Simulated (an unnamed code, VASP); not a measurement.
# One calculation of Cd3Se, two programs

```
Cd Se
1.0
    -2.04095    2.04095    6.08708
     2.04095   -2.04095    6.08708
     2.04095    2.04095   -6.08708
Cd Se
3 1
Direct
  0.50000 0.50000 0.00000
  0.25000 0.75000 0.50000
  0.75000 0.25000 0.50000
  0.00000 0.00000 0.00000
```

Alike in both runs: task single point; functional LDA; k mesh 9 × 9 × 9; occupations fermi-dirac, width 0.05 eV; no spin polarisation.

|  | VASP | unnamed code |
| --- | --- | --- |
| version | VASP 6.6.1 | unnamed code |
| potentials or method | VASP PAW LDA potentials, release 64 (Cd, Se), cutoff 520 eV | all-electron LAPW, scalar-relativistic |

|  | VASP | unnamed code | unnamed code less VASP |
| --- | --- | --- | --- |
| gap on the k mesh at the Fermi level (eV) | none | none | - |
| pressure (GPa) | -5.3 | -5.6 | -0.28 |
| traceless stress, the component that is largest in VASP (GPa) | 2.35 | 2.55 | +0.199 |

LDA's correlation is that of Perdew and Zunger in VASP and of Perdew and Wang (1992) in the unnamed code. A gap of «none» marks a metal or a gap that the smearing closes. The unnamed code ran all-electron here, and VASP with PAW potentials.

Time and hardware:

- unnamed code: 11 s of wall time on 2 threads of an AMD EPYC 9R45 (Zen 5), started by `dft run input.yaml --threads 2 --pin off --max-ram 8192MiB --backend cpu --events-out ev --progress --plain --runs-dir out`.

Each time is that of a single run on a host shared with other jobs, which can slow it. A run may also have computed things that aren't shown. The unnamed code was a development build.
